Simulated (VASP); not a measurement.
Here is a VASP 6.6.1 calculation.

The input INCAR:

```
PREC = Accurate ; ENCUT = 600
EDIFF = 1E-6 ; ISMEAR = 0
SIGMA = 0.1 ; LREAL = F
LASPH = T ; NELM = 120
ALGO = Normal ; ISIF = 2
LWAVE = F ; LCHARG = F
GGA = PE ; NBANDS = 12
GGA_COMPAT = F
```

KPOINTS

```
regular mesh
0
Gamma
  6 6 6
```

Contents of POSCAR:

```
Be3B
1.0
    3.0567374990      0.0000000000      0.0000000000
    0.0000000000      3.0567374990      0.0000000000
    0.0000000000      0.0000000000      3.0567374990
Be B
3 1
Direct
    0.0000000000      0.5000000000      0.5000000000
    0.5000000000      0.0000000000      0.5000000000
    0.5000000000      0.5000000000      0.0000000000
    0.0000000000      0.0000000000      0.0000000000
```

Potentials or basis: VASP PAW PBE potentials, release 64 (Be, B).

The run is started by

```bash
$ cat potpaw_PBE.64/Be/POTCAR potpaw_PBE.64/B/POTCAR > POTCAR
$ mpirun -np 1 vasp_std > vasp.out
```

Question: Estimate the pressure.

Answer: 2.2 GPa.

Question: Predict the band gap on the k mesh.

Answer: Zero (an odd number of electrons rules out a gap without spin polarisation).

Cost: the PBE single point behind this (4 atoms in its input) took 4.4 s (wall time) on one MPI rank of Intel Xeon (Emerald Rapids). The host was shared, so the time is rough.
